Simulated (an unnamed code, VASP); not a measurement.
# IrRh2 in VASP and in the unnamed code

```xyz
6
Lattice="2.7314 0.0000 0.0000 -1.3657 2.3655 0.0000 0.0000 0.0000 13.2257" Properties=species:S:1:pos:R:3 pbc="T T T"
Ir    1.3657    0.7885    4.4003
Ir    1.3657    0.7885    8.8254
Rh    1.3657    0.7885    0.0000
Rh    0.0000    1.5770   11.0194
Rh    0.0000    1.5770    2.2063
Rh    0.0000    1.5770    6.6129
```

Alike in both runs: functional PBE; k mesh 18 × 18 × 4; occupations gaussian, width 0.1 eV; no spin polarisation.

The unnamed code relaxed the structure, and its values are those at the end. VASP's run is a single point on that final structure, the one shown.

|  | VASP | unnamed code |
| --- | --- | --- |
| version | VASP 6.6.1 | unnamed code |
| potentials or method | VASP PAW PBE potentials, release 64 (Ir, Rh_pv) | scalar-relativistic, plane waves, PAW |
| plane-wave cutoff (eV) | 520 | 420 |
| valence electrons in the cell | 78 | 102 |

|  | VASP | unnamed code | unnamed code less VASP |
| --- | --- | --- | --- |
| gap on the k mesh at the Fermi level (eV) | none | none | - |
| pressure (GPa) | 0.2 | 0.0 | -0.19 |
| rms of the force components (eV/Å) | 0.007 | 0.000 | -0.0071 |

A gap of «none» marks a metal or a gap that the smearing closes. With one functional, cell and mesh, what is left measures potentials, basis and numerics. VASP's potentials hold 78 valence electrons a cell and the unnamed code's 102, so a difference there can come from the potentials and not from the codes.

Spin-orbit coupling is off throughout.

Cost of the runs:

- unnamed code: 30 s of wall time on 4 threads of an AMD EPYC 7R43 (Zen 3), started by `dft run input.yaml --threads 4 --pin off --max-ram 8192MiB --backend cpu --events-out ev --progress --plain --runs-dir out`.

Each time is that of a single run on a shared host, so it is rough. The unnamed code's time covers its whole relaxation, of 2 steps. The unnamed code was a development build.
